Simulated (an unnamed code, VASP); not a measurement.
**Two plane-wave programs on CdF2**

File POSCAR:

```
CdF2
1.0
    0.0000000000      2.6825811146      2.6825811146
    2.6825811146      0.0000000000      2.6825811146
    2.6825811146      2.6825811146      0.0000000000
Cd F
1 2
Direct
    0.0000000000      0.0000000000      0.0000000000
    0.2500000000      0.2500000000      0.2500000000
    0.7500000000      0.7500000000      0.7500000000
```

The input INCAR.step1:

```
SYSTEM = CdF2
PREC = Accurate
ENCUT = 520
ISMEAR = 0
SIGMA = 0.01
LREAL = .False.
LASPH = .True.
NELM = 100
NBANDS = 20
GGA = PE
ALGO = Normal
EDIFF = 1E-4
LWAVE = .True.
LCHARG = .False.
```

File INCAR.step2:

```
SYSTEM = CdF2
PREC = Accurate
ENCUT = 520
EDIFF = 1E-6
ISMEAR = 0
SIGMA = 0.01
LREAL = .False.
LASPH = .True.
NELM = 100
ALGO = Normal
ISIF = 2
LWAVE = .False.
LCHARG = .False.
METAGGA = R2SCAN
LMIXTAU = .True.
NBANDS = 20
ISTART = 1
```

The input KPOINTS:

```
regular mesh
0
Gamma
  8 8 8
  0 0 0
```

Input for the unnamed code:

```yaml
crystal:
  lattice:
    - [0.0, 2.6825811146, 2.6825811146]
    - [2.6825811146, 0.0, 2.6825811146]
    - [2.6825811146, 2.6825811146, 0.0]
  atoms:
    - { symbol: Cd, position: [0.0, 0.0, 0.0] }
    - { symbol: F, position: [0.25, 0.25, 0.25] }
    - { symbol: F, position: [0.75, 0.75, 0.75] }
kpoints:
  mp_grid: { grid: [8, 8, 8] }
  band_path:
    path:
      - [0.0, 0.0, 0.0]
      - [0.5, 0.0, 0.5]
      - [0.625, 0.25, 0.625]
      - [0.375, 0.375, 0.75]
      - [0.5, 0.5, 0.5]
      - [0.5, 0.25, 0.75]
    npoints: 1
hamiltonian:
  xc: r2scan
scf:
  occupations: { method: fixed }
  n_extra_bands: 4
output:
  forces: true
  stress: true
  eigenvalues: true
  write_density: true
  write_potential: true
  elf: true
  volumetric_format: npy
```

Alike in both runs: task single point; functional r2SCAN; k mesh 8 × 8 × 8; no spin polarisation.

|  | VASP | unnamed code |
| --- | --- | --- |
| version | VASP 6.6.1 | unnamed code |
| potentials or method | VASP PAW PBE potentials, release 64 (Cd, F) | plane waves, PAW |
| plane-wave cutoff (eV) | 520 | 500 |
| occupations | gaussian, width 0.01 eV | fixed |
| valence electrons in the cell | 26 | 34 |

```tsv
	VASP	unnamed code	unnamed code less VASP
gap on the k mesh at the Fermi level (eV)	3.80	3.84	+0.045
pressure (GPa)	2.6	1.5	-1.07
```

VASP's potentials were made for PBE, not for r2SCAN. VASP's potentials hold 26 valence electrons a cell and the unnamed code's 34, so a difference there can come from the potentials and not from the codes.

Time and hardware:

|  | unnamed code | VASP |
| --- | --- | --- |
| wall time | 4.4 s | not given |
| run on | 2 threads | 1 core |
| processor | not recorded | Intel Xeon Platinum 8259CL (Skylake/Cascade Lake) |
| launch command | `dft run input.yaml --threads 2 --pin off --max-ram 2211MiB --backend cpu --events-out ev --progress --plain --runs-dir out` | `mpirun -np 1 vasp_std > vasp.out` |

Each time is that of a single run on a shared host, so it is rough. A run may also have computed things that aren't shown. The unnamed code was a development build.
